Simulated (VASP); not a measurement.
A run of VASP 6.6.1 is set up as follows.

INCAR

```
ALGO     = Normal         # electronic algorithm
EDIFF    = 1E-6           # SCF threshold, eV
ENCUT    = 400            # plane-wave cutoff, eV
GGA      = PE             # functional
GGA_COMPAT= False        
ISIF     = 2              # what is computed and relaxed
ISMEAR   = -1             # smearing method
ISYM     = -1           
LASPH    = True           # aspherical terms in the spheres
LCHARG   = True           # write CHGCAR
LELF     = True           # ELF
LREAL    = Auto         
LVHAR    = True         
LWAVE    = False          # write WAVECAR
NBANDS   = 119            # bands
NELM     = 120            # most SCF steps
PREC     = Accurate       # precision mode
SIGMA    = 0.05           # smearing width, eV
```

KPOINTS

```
explicit points
1
Reciprocal
  0.25000000   0.25000000   0.25000000 1
```

The input POSCAR:

```
Co14NiW5
1.0
    6.4067140000     -0.0639040000     -0.2633820000
   -0.0639040000      6.1558140000      0.0545630000
   -0.2633820000      0.0545630000      6.6380590000
Co W Ni
14 5 1
Direct
    0.7628053339      0.9024602844      0.5058310349
    0.4547704864      0.2520602743      0.6611529357
    0.2218666736      0.4993059575      0.8011393176
    0.2767443471      0.3597290472      0.2631264024
    0.4821921279      0.6185945480      0.5127472282
    0.5593616005      0.0514381787      0.1733516011
    0.3021146178      0.7199571123      0.1281135845
    0.7821677864      0.1721665776      0.8193505046
    0.9398627456      0.5543130171      0.0597686686
    0.5837594636      0.4099318035      0.9992051330
    0.3254074843      0.9648285383      0.4206296652
    0.6637159577      0.6826782670      0.2210228716
    0.8120424032      0.5632873322      0.7267509532
    0.2511282393      0.1666940881      0.9588786916
    0.0679452962      0.6157382797      0.4517466688
    0.0664045893      0.8779031128      0.8024530583
    0.5418416973      0.8285665229      0.8273271260
    0.9696802713      0.9689097986      0.1880385070
    0.6921540028      0.3230991482      0.3935478197
    0.0430639578      0.2121739517      0.5290137409
```

Potentials or basis: VASP PAW PBE potentials, release 64 (Co, W_sv, Ni).

Run with:

```sh
$ cat potpaw_PBE.64/Co/POTCAR potpaw_PBE.64/W_sv/POTCAR potpaw_PBE.64/Ni/POTCAR > POTCAR
$ mpirun -np 1 vasp_std > vasp.out
```

Question: Predict the pressure.

Answer: -15.6 GPa.

Question: Predict the largest force.

Answer: 1.765 eV/Å.

Forces on the atoms (eV/Å):
```
Co  -0.074  0.073  0.527
Co  -0.706 -0.251 -0.375
Co   0.147  0.770 -0.224
Co   0.126 -0.632  0.462
Co  -0.838  0.191  0.351
Co  -0.034 -0.440 -0.689
Co  -0.135  0.381 -0.259
Co   1.492 -0.899  0.283
Co   1.417 -0.276  0.233
Co  -0.985 -0.345 -0.187
Co  -0.332  0.021  0.581
Co   0.703  1.278 -0.267
Co  -0.824 -0.127 -0.839
Co   0.336 -0.140  0.074
W    0.041  0.863 -0.349
W   -0.612 -0.560 -0.138
W   -0.012  0.113  0.641
W   -0.303  0.479 -0.224
W   -0.031  0.033  0.120
Ni   0.623 -0.530  0.278
```

Caveat: the atoms stand as in a frame of molecular dynamics; spin-orbit coupling is left out, which moves the levels of the heavy elements; the run has no spin polarisation. Spin polarisation is off, so any magnetic state and its effect on volume and gap are missing.

Run time: the PBE single point behind this (20 atoms in its input) took 2.8 min (wall time) on one MPI rank of AMD EPYC 7R43 (Zen 3). The host was shared with other jobs, which can slow a run.
